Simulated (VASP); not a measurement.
Runs of VASP 6.6.1 on Tb4S. The structure is that of space group Pm-3m (No. 221), or close to it. The cells are those of the table. The cell was generated, and may not be a known phase.

```csv
task,cell,k mesh,gap on the mesh (eV),pressure (GPa),relaxed volume (Å³/atom)
single point,"a = 5.308 Å, 5 atoms",4 × 4 × 4,none,0.6,-
single point,"a = 5.314 Å, 5 atoms",8 × 8 × 8,none,0.3,-
relaxation of cell and atoms,"relaxed from a = 4.974 Å, 5 atoms",4 × 4 × 4,none,-0.1,(b)
single point,"a = 4.974 Å, 5 atoms",4 × 4 × 4,none,(a),-
relaxation of cell and atoms,"relaxed from a = 5.308 Å, 5 atoms",8 × 8 × 8,none,0.0,30.19
```

Alike in all rows: level PBE; potentials or basis VASP PAW PBE potentials, release 64 (Tb_3, S), 4f in core; no spin polarisation; cutoff (eV) 500; smearing gaussian 0.1 eV.

Problem. Estimate the missing entries.

Solution. (a) 17.2; (b) 30.26.

Caveats: spin-orbit coupling is left out, which moves the levels of the heavy elements; the 4f electrons are frozen in the core, so they carry no moment and show no levels; the run has no spin polarisation; the volume moved by over 15 % at a fixed basis, so the end points are rough (at least some runs); the cell stands under pressure (at least some runs).

A k mesh can miss the band edges, and the runs leave out spin-orbit coupling on Tb.

A gap of «none» marks levels without a gap at the run's occupations.

Wall-clock times with 5 atoms in the input: PBE single point (3 runs), 13 to 48 s each; PBE cell relaxation (2 runs), 36 s to 1.7 min each. They ran on one MPI rank of Intel Xeon 6975P-C (Granite Rapids). Launch command: `mpirun -np 1 vasp_std > vasp.out`. This isn't a like-for-like benchmark. The hosts were shared with other jobs.
